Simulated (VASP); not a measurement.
# Si2Ge3 (P-6m2) in VASP: relaxation of cell and atoms with PBE

Aim: the relaxation of cell and atoms of Si2Ge3 with PBE.

Program: VASP 6.6.1. These are calculated values, not measurements. Logs are shortened: lines on timing, memory, paths and dates and some standing lists are left out, and cuts for length are marked.

### 1 The cell of the first run

Symmetry: P-6m2, No. 187, hexagonal system. Conventional cell: a = 2.994 Å, b = 2.994 Å, c = 22.702 Å, α = 90.00°, β = 90.00°, γ = 120.00°. Within 3.6 Å of Si (site symmetry 3m) lie 6 Ge at 2.76 to 2.80 Å and 6 Si at 2.99 Å. Within 3.7 Å of Si (site symmetry -6m2) lie 6 Ge at 2.80 Å and 6 Si at 2.99 Å. Within 3.7 Å of Si (site symmetry -6m2) lie 6 Ge at 2.80 Å and 6 Si at 2.99 Å. Within 3.7 Å of Ge (site symmetry 3m) lie 3 Si at 2.80 Å and 9 Ge at 2.99 to 3.12 Å. Within 3.6 Å of Ge (site symmetry 3m) lie 3 Si at 2.76 Å and 9 Ge at 2.99 to 3.12 Å. Within 3.7 Å of Ge (site symmetry 3m) lie 6 Si at 2.80 Å and 6 Ge at 2.99 Å.

### 2 Relaxation of cell and atoms, PBE

File INCAR:

```
SYSTEM = Si2Ge3
PREC = Accurate ; ENCUT = 600
EDIFF = 1E-6 ; ISMEAR = 0
SIGMA = 0.1 ; LREAL = .False.
LASPH = .True. ; NELM = 100
ALGO = Fast ; ISIF = 3
LWAVE = .False. ; LCHARG = .False.
GGA = PE ; IBRION = 2
NSW = 100 ; EDIFFG = -0.01
```

File KPOINTS:

```
regular mesh
0
Gamma
  12 12 2
  0 0 0
```

File POSCAR:

```
Si2Ge3
1.0
    2.9937390228      0.0000000000      0.0000000000
   -1.4968695114      2.5926540461      0.0000000000
    0.0000000000      0.0000000000     22.7021614570
Si Ge
4 6
Direct
    0.3333333333      0.6666666667      0.8059449170
    0.3333333333      0.6666666667      0.0000000000
    0.3333333333      0.6666666667      0.1940550830
    0.6666666667      0.3333333333      0.5000000000
    0.3333333333      0.6666666667      0.5968221879
    0.3333333333      0.6666666667      0.4031778121
    0.6666666667      0.3333333333      0.7111803042
    0.6666666667      0.3333333333      0.9031410605
    0.6666666667      0.3333333333      0.0968589395
    0.6666666667      0.3333333333      0.2888196958
```

Potentials or basis: VASP PAW PBE potentials, release 64 (Si, Ge_d).

On the command line:

```sh
> cat potpaw_PBE.64/Si/POTCAR potpaw_PBE.64/Ge_d/POTCAR > POTCAR
> mpirun -np 1 vasp_std > vasp.out
```

OUTCAR:

```text
SYSTEM = Si2Ge3
   PREC = Accurate
   ENCUT = 600
   EDIFF = 1E-6
   ISMEAR = 0
   LREAL = .False.
   LASPH = .True.
   NELM = 100
   ISIF = 3
   GGA = PE
   IBRION = 2
   NSW = 100
   EDIFFG = -0.01

 ion  position               nearest neighbor table
   1  0.333  0.667  0.806-   7 2.76   7 2.76   7 2.76   8 2.80   8 2.80   8 2.80
   2  0.333  0.667  0.000-   8 2.80   9 2.80   8 2.80   9 2.80   8 2.80   9 2.80
   3  0.333  0.667  0.194-  10 2.76  10 2.76  10 2.76   9 2.80   9 2.80   9 2.80
   4  0.667  0.333  0.500-   5 2.80   6 2.80   5 2.80   6 2.80   5 2.80   6 2.80
   5  0.333  0.667  0.597-   4 2.80   4 2.80   4 2.80
   6  0.333  0.667  0.403-   4 2.80   4 2.80   4 2.80
   7  0.667  0.333  0.711-   1 2.76   1 2.76   1 2.76
   8  0.667  0.333  0.903-   2 2.80   2 2.80   2 2.80   1 2.80   1 2.80   1 2.80
   9  0.667  0.333  0.097-   2 2.80   2 2.80   2 2.80   3 2.80   3 2.80   3 2.80
  10  0.667  0.333  0.289-   3 2.76   3 2.76   3 2.76

  LATTYP: Found a hexagonal cell.
 ALAT       =     2.9937390228
 C/A-ratio  =     7.5832132608

  Lattice vectors:

 A1 = (   2.9937390228,   0.0000000000,   0.0000000000)
 A2 = (  -1.4968695114,   2.5926540461,   0.0000000000)
 A3 = (   0.0000000000,   0.0000000000,  22.7021614570)

Analysis of symmetry for initial positions (statically):
=====================================================================
 Subroutine PRICEL returns:
 Original cell was already a primitive cell.

 Routine SETGRP: Setting up the symmetry group for a
 hexagonal supercell.

 Subroutine GETGRP returns: Found 12 space group operations
 (whereof 12 operations were pure point group operations)
 out of a pool of 24 trial point group operations.

The static configuration has the point symmetry D_3h.

Analysis of symmetry for dynamics (positions and initial velocities):
=====================================================================
 Subroutine PRICEL returns:
 Original cell was already a primitive cell.

 Routine SETGRP: Setting up the symmetry group for a
 hexagonal supercell.

 Subroutine GETGRP returns: Found 12 space group operations
 (whereof 12 operations were pure point group operations)
 out of a pool of 24 trial point group operations.

The dynamic configuration has the point symmetry D_3h.

 Subroutine INISYM returns: Found 12 space group operations
 (whereof 12 operations are pure point group operations),
 and found     1 'primitive' translations

----------------------------------------------------------------------------------------

                                     Primitive cell

  volume of cell :     176.2080

  direct lattice vectors                    reciprocal lattice vectors
     2.993739023  0.000000000  0.000000000     0.334030452  0.192852572  0.000000000
    -1.496869511  2.592654046  0.000000000     0.000000000  0.385705143  0.000000000
     0.000000000  0.000000000 22.702161457     0.000000000  0.000000000  0.044048669

  length of vectors
     2.993739023  2.993739023 22.702161457     0.385705143  0.385705143  0.044048669

  position of ions in fractional coordinates (direct lattice)
     0.333333333  0.666666667  0.805944917
     0.333333333  0.666666667  0.000000000
     0.333333333  0.666666667  0.194055083
     0.666666667  0.333333333  0.500000000
     0.333333333  0.666666667  0.596822188
     0.333333333  0.666666667  0.403177812
     0.666666667  0.333333333  0.711180304
     0.666666667  0.333333333  0.903141060
     0.666666667  0.333333333  0.096858940
     0.666666667  0.333333333  0.288819696

  ion indices of the primitive-cell ions
   primitive index   ion index
                 1           1
                 2           2
                 3           3
                 4           4
                 5           5
                 6           6
                 7           7
                 8           8
                 9           9
                10          10

----------------------------------------------------------------------------------------

 KPOINTS: regular mesh

Automatic generation of k-mesh.
 Grid dimensions read from file:
 generate k-points for:   12   12    2

 Generating k-lattice:

  Cartesian coordinates                     Fractional coordinates (reciprocal lattice)
     0.027835871  0.016071048  0.000000000     0.083333333 -0.000000000  0.000000000
     0.000000000  0.032142095  0.000000000     0.000000000  0.083333333  0.000000000
     0.000000000  0.000000000  0.022024335     0.000000000  0.000000000  0.500000000

  Length of vectors
     0.032142095  0.032142095  0.022024335

  Shift w.r.t. Gamma in fractional coordinates (k-lattice)
     0.000000000  0.000000000  0.000000000

 Subroutine IBZKPT returns following result:
 ===========================================

 Found     38 irreducible k-points:

 Following reciprocal coordinates:
            Coordinates               Weight
  0.000000  0.000000  0.000000      1.000000
  0.083333  0.000000  0.000000      6.000000
  0.166667  0.000000  0.000000      6.000000
  0.250000  0.000000  0.000000      6.000000
  0.333333 -0.000000  0.000000      6.000000
  0.416667 -0.000000  0.000000      6.000000
[... 16 lines left out ...]
  0.250000  0.000000  0.500000      6.000000
  0.333333 -0.000000  0.500000      6.000000
 [... further k-points ...]
   k-points           NKPTS =     38   k-points in BZ     NKDIM =     38   number of bands    NBANDS=     60
   number of dos      NEDOS =    301   number of ions     NIONS =     10
   total plane-waves  NPLWV = 110592
   dimension x,y,z NGX =    24 NGY =   24 NGZ =  192
   dimension x,y,z NGXF=    48 NGYF=   48 NGZF=  384
   ions per type =               4   6
   NGX,Y,Z   is equivalent  to a cutoff of  13.33, 13.33, 14.06 a.u.
   NGXF,Y,Z  is equivalent  to a cutoff of  26.65, 26.65, 28.12 a.u.
 SYSTEM =  Si2Ge3
   PREC   = accura    normal or accurate (medium, high low for compatibility)
   ISTART =      0    job   : 0-new  1-cont  2-samecut
   ICHARG =      2    charge: 1-file 2-atom 10-const
   ISPIN  =      1    spin polarized calculation?
   LNONCOLLINEAR =      F non collinear calculations
   LSORBIT =      F    spin-orbit coupling
   LASPH  =      T    aspherical Exc in radial PAW
   ENCUT  =  600.0 eV  44.10 Ry    6.64 a.u.   5.98  5.98 45.34*2*pi/ulx,y,z
   NELM   =    100;   NELMIN=  2; NELMDL= -5     # of ELM steps
   EDIFF  = 0.1E-05   stopping-criterion for ELM
   LREAL  =      F    real-space projection
   EDIFFG = -.1E-01   stopping-criterion for IOM
   NSW    =    100    number of steps for IOM
   IBRION =      2    ionic relax: 0-MD 1-quasi-New 2-CG
   NFREE  =      1    steps in history (QN), initial steepest desc. (CG)
   ISIF   =      3    stress and relaxation
   ISYM   =      2    0-nonsym 1-usesym 2-fastsym
   POTIM  = 0.5000    time-step for ionic-motion
   TEBEG  =    0.0;   TEEND  =   0.0 temperature during run
   PSTRESS=    0.0 pullay stress
   NELECT =     100.0000    total number of electrons
   NUPDOWN=      -1.0000    fix difference up-down
   EMIN   =  10.00;   EMAX   =-10.00  energy-range for DOS
   EFERMI =   0.00;   METHOD = LEGACY
   ISMEAR =     0;   SIGMA  =   0.10  broadening in eV -4-tet -1-fermi 0-gaus
   EFERMI_NEDOS =   21; number of points for ismear=-14 and -15
   IALGO  =     68    algorithm
   IMIX   =      4    mixing-type and parameters
     AMIX     =   0.40;   BMIX     =  1.00
     AMIX_MAG =   1.60;   BMIX_MAG =  1.00
  volume/ion in A,a.u.               =      17.62       118.91
  Fermi-wavevector in a.u.,A,eV,Ry     =   1.355396  2.561327 24.995247  1.837099
  Thomas-Fermi vector in A             =   2.482487
   LORBIT       =      0    0 simple, 1 ext, 2 COOP (PROOUT), +10 PAW based schemes
   GGA     = PE    functional components
   LHFCALC =     F    Hartree Fock is set to
   AEXX    =    0.0000 exact exchange contribution
   IVDW    =     0    specifies the selected vdW correction
   LEPSILON=     F    determine dielectric tensor
   LRPA    =     F    only Hartree local field effects (RPA)
 conjugate gradient relaxation of ions
 non-spin polarized calculation
 RMM-DIIS sequential band-by-band and
 Gauss-broadening in eV      SIGMA  =   0.10
  energy-cutoff  :      600.00
  volume of cell :      176.21
 maximum number of plane-waves:      5964
 NGX is ok and might be reduce to    24

--------------------------------------- Ionic step        1  -------------------------------------------

 number of electron     100.0000016 magnetization

 Free energy of the ion-electron system (eV)
  ---------------------------------------------------
  ext. energy  EPLUGINS =         0.00000000
  ---------------------------------------------------
  free energy    TOTEN  =       -44.06365198 eV

  energy without entropy =      -44.04674650  energy(sigma->0) =      -44.05519924

------------------------ aborting loop because EDIFF is reached ----------------------------------------

  FORCE on cell =-STRESS in cart. coord.  units (eV):
  Direction    XX          YY          ZZ          XY          YZ          ZX
  --------------------------------------------------------------------------------------
  -------------------------------------------------------------------------------------
  Total       -1.5728845     -1.5728845      4.6429064      0.0000000      0.0000000     -0.0000000
  in kB      -14.3015032    -14.3015032     42.2157774      0.0000000      0.0000000     -0.0000000
  external PRESSURE =       4.5375903 kB  Pullay stress =       0.0000000 kB
[... 113 lines left out ...]
  FREE ENERGIE OF THE ION-ELECTRON SYSTEM (eV)
  ---------------------------------------------------
  free  energy   TOTEN  =       -44.1571391094 eV

  energy  without entropy=      -44.1438879155  energy(sigma->0) =      -44.15051351

[... ionic steps 4 to 18 ...]

--------------------------------------- Ionic step       19  -------------------------------------------

 number of electron      99.9999977 magnetization

------------------------ aborting loop because EDIFF is reached ----------------------------------------
[... 83 lines left out ...]
--------------------------------------- Ionic step       21  -------------------------------------------

 number of electron      99.9999977 magnetization

 Free energy of the ion-electron system (eV)
  ---------------------------------------------------
  ext. energy  EPLUGINS =         0.00000000
  ---------------------------------------------------
  free energy    TOTEN  =       -44.17290978 eV

  energy without entropy =      -44.16197411  energy(sigma->0) =      -44.16744194

 E-fermi :   7.6356     XC(G=0): -11.1497

 val. band max:        7.6195850734   @ k =   0.3333   0.0833   0.0000
 cond. band min:       7.6658313967   @ k =   0.1667   0.1667   0.0000
 fundamental gap:      0.0462463233
 Fermi energy:         7.6356176425

 k-point     1 :       0.0000    0.0000    0.0000
  band No.  band energies     occupation
      1     -17.1732      2.00000
      2     -17.1716      2.00000
      3     -17.1683      2.00000
      4     -17.1683      2.00000
      5     -17.1683      2.00000
      6     -17.1683      2.00000
[... 1501 lines left out ...]
     59      11.5611      0.00000
     60      11.6782      0.00000

 [... further k-points ...]
[... 5 lines left out ...]
  --------------------------------------------------------------------------------------
  -------------------------------------------------------------------------------------
  Total       -0.0066671     -0.0066671      0.0240279      0.0000000     -0.0000000     -0.0000000
  in kB       -0.0606799     -0.0606799      0.2186855      0.0000000     -0.0000000     -0.0000000
  external PRESSURE =       0.0324419 kB  Pullay stress =       0.0000000 kB
[... 25 lines left out ...]
  FREE ENERGIE OF THE ION-ELECTRON SYSTEM (eV)
  ---------------------------------------------------
  free  energy   TOTEN  =       -44.1729097789 eV

  energy  without entropy=      -44.1619741069  energy(sigma->0) =      -44.16744194

 reached required accuracy - stopping structural energy minimisation
```

Wall time 1.9 h (1 thread of Oxide Virtual Turin-like, shared host); peak memory 0.55 GiB.

Results:

* Free energy: -44.1729 eV
* Relaxed volume: 17.60 Å³/atom
* Relaxed cell: a = 2.951 Å, b = 2.951 Å, c = 23.342 Å, α = 90.00°, β = 90.00°, γ = 120.00°
* Space group after relaxing (to 0.1 Å): P-6m2 (No. 187)
* Energy gained by relaxing: 10.9 meV/atom
* Ionic steps: 21
* Pressure after relaxing: 0.0 GPa
* Largest force after relaxing: 0.008 eV/Å
* Band gap on the k mesh: zero (bands 50 and 51 overlap by 9.22 eV)

Forces in eV/Å, atoms in the order of the input:
```
Si   0.000  0.000 -0.006
Si   0.000  0.000  0.000
Si   0.000  0.000  0.006
Si   0.000  0.000  0.000
Ge   0.000  0.000 -0.008
Ge   0.000  0.000  0.008
Ge   0.000  0.000 -0.004
Ge   0.000  0.000  0.001
Ge   0.000  0.000 -0.001
Ge   0.000  0.000  0.004
```

The path:
| step | energy change (eV) | largest force (eV/Å) | pressure (GPa) | volume (Å³) |
| --- | --- | --- | --- | --- |
| 1 | 0.0000 | 0.2157 | 0.45 | 176.21 |
| 2 | -0.0873 | 0.1120 | -0.35 | 177.43 |
| 3 | -0.0935 | 0.0749 | -0.52 | 177.76 |
| 4 | -0.0942 | 0.0837 | -0.59 | 177.90 |
| 5 | -0.0986 | 0.0701 | 0.09 | 176.16 |
| 6 | -0.0986 | 0.0696 | 0.18 | 176.12 |
| 7 | -0.1003 | 0.0639 | 0.10 | 176.10 |
| 8 | -0.1041 | 0.0490 | 0.15 | 176.03 |
| 9 | -0.1045 | 0.0878 | 0.02 | 175.90 |
| 10 | -0.1056 | 0.0672 | 0.17 | 175.96 |
| 11 | -0.1063 | 0.0499 | -0.31 | 177.11 |
| 12 | -0.1066 | 0.0553 | -0.17 | 176.72 |
| 13 | -0.1080 | 0.0271 | -0.08 | 176.42 |
| 14 | -0.1085 | 0.0237 | 0.01 | 176.17 |
| 15 | -0.1088 | 0.0197 | 0.00 | 176.13 |
| 16 | -0.1089 | 0.0216 | 0.00 | 176.14 |
| 17 | -0.1091 | 0.0117 | 0.00 | 176.14 |
| 18 | -0.1092 | 0.0133 | -0.01 | 176.14 |
| 19 | -0.1092 | 0.0139 | -0.03 | 176.14 |
| 20 | -0.1092 | 0.0071 | 0.09 | 175.89 |
| 21 | -0.1093 | 0.0083 | 0.00 | 176.04 |

Final structure:
```
CELL_PARAMETERS angstrom
2.95097 0.00000 0.00000
-1.47549 2.55562 0.00000
0.00000 0.00000 23.34242
ATOMIC_POSITIONS crystal
Si 0.33333 0.66667 0.80381
Si 0.33333 0.66667 0.00000
Si 0.33333 0.66667 0.19619
Si 0.66667 0.33333 0.50000
Ge 0.33333 0.66667 0.59584
Ge 0.33333 0.66667 0.40416
Ge 0.66667 0.33333 0.70771
Ge 0.66667 0.33333 0.90111
Ge 0.66667 0.33333 0.09889
Ge 0.66667 0.33333 0.29229
```

The gap in the log of VASP goes by the Fermi energy; the results here count the filled bands.